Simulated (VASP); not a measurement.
Crystal: MgSi2N2.

```xyz
5
Lattice="-1.9591 1.9591 4.4891 1.9591 -1.9591 4.4891 1.9591 1.9591 -4.4891" Properties=species:S:1:pos:R:3 pbc="T T T"
Mg    0.0000    0.0000    0.0000
Si    0.0000    0.0000    3.3668
Si    0.0000    0.0000    5.6113
N     0.0000    1.9591    2.2445
N     1.9591    0.0000    2.2445
```

The cell was generated, and may not be a known phase.

| Property | Result |
| --- | --- |
| Program | VASP 6.6.1 |
| Task | relaxation of cell and atoms |
| Functional | PBE |
| Potentials or basis | VASP PAW PBE potentials, release 64 (Mg_sv, Si, N_h) |
| Cutoff | 1330 eV |
| k mesh | 6 × 6 × 6 |
| Occupations | gaussian, width 0.1 eV |
| Spin | no spin polarisation |

At the start: pressure -19.7 GPa; volume 13.78 Å³/atom.

Where does the relaxation end?

Over 9 steps the energy falls by 571.9 meV/atom and the volume is 11.08 Å³/atom (-19.6 %); space group I4/mmm (No. 139, to 0.1 Å) before and after.

The path:
| step | energy change (eV) | largest force (eV/Å) | pressure (GPa) | volume (Å³) |
| --- | --- | --- | --- | --- |
| 1 | 0.0000 | 5.0043 | -19.68 | 68.92 |
| 2 | -2.7448 | 1.0959 | 2.54 | 53.36 |
| 3 | -2.7520 | 0.8501 | 5.55 | 52.60 |
| 4 | -2.8465 | 0.0390 | -0.05 | 54.81 |
| 5 | -2.8480 | 0.0463 | 0.37 | 54.59 |
| 6 | -2.8481 | 0.0684 | 0.47 | 54.54 |
| 7 | -2.8534 | 0.1085 | 0.11 | 54.86 |
| 8 | -2.8560 | 0.2028 | -0.30 | 55.34 |
| 9 | -2.8594 | 0.0376 | 0.35 | 55.42 |

Final structure:
```
Mg Si N
1.0
    -1.82705    1.82705    4.15020
     1.82705   -1.82705    4.15020
     1.82705    1.82705   -4.15020
Mg Si N
1 2 2
Direct
  0.00000 0.00000 0.00000
  0.33739 0.33739 0.00000
  0.66261 0.66261 0.00000
  0.75000 0.25000 0.50000
  0.25000 0.75000 0.50000
```

Caveat: the volume moved by over 15 % at a fixed basis, so the end points are rough.

The PBE cell relaxation behind this (5 atoms in its input) needed 13 min (wall time) on one MPI rank of AMD EPYC 9R45 (Zen 5). The command was `mpirun -np 1 vasp_std > vasp.out`. The host was shared, so the time is rough.
